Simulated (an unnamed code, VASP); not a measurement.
One calculation of BeH2, two programs

```xyz
6
Lattice="3.8406 0.0000 0.0000 0.0000 3.8406 0.0000 0.0000 0.0000 2.3012" Properties=species:S:1:pos:R:3 pbc="T T T"
Be    0.0000    0.0000    0.0000
Be    1.9203    1.9203    1.1506
H     1.1679    1.1679    0.0000
H     0.7524    3.0882    1.1506
H     2.6727    2.6727    0.0000
H     3.0882    0.7524    1.1506
```

Change from the starting cell: species swapped into the SnO2 type (P4_2/mnm, No. 136).

Alike in both runs: functional PBE; k mesh 6 × 6 × 10; occupations gaussian, width 0.02 eV; no spin polarisation.

The unnamed code relaxed the structure, and its values are those at the end. VASP's run is a single point on that final structure, the one shown.

```csv
,VASP,unnamed code
version,VASP 6.6.1,unnamed code
potentials or method,"VASP PAW PBE potentials, release 64 (Be, H), cutoff 600 eV","scalar-relativistic, plane waves, PAW"
valence electrons in the cell,8,8
```

```csv
,VASP,unnamed code,unnamed code less VASP
gap on the k mesh at the Fermi level (eV),3.42,3.42,-0.001
least direct gap on the mesh (eV),4.61,4.60,-0.001
pressure (GPa),0.0,0.0,-0.02
```

Cost of the runs:

|  | unnamed code | VASP |
| --- | --- | --- |
| wall time | 3.5 s | not given |
| run on | 1 thread | 1 core |
| processor | Intel Xeon 6975P-C (Granite Rapids) | Intel Xeon 8259CL |
| launch command | `dft run input.yaml --threads 1 --pin off --max-ram 2560MiB --backend cpu --events-out ev --progress --plain --runs-dir out` | `mpirun -np 1 vasp_std > vasp.out` |

Each time is that of a single run on a host shared with other jobs, which can slow it. The unnamed code's time covers its whole relaxation, of 5 steps. The unnamed code was a development build.
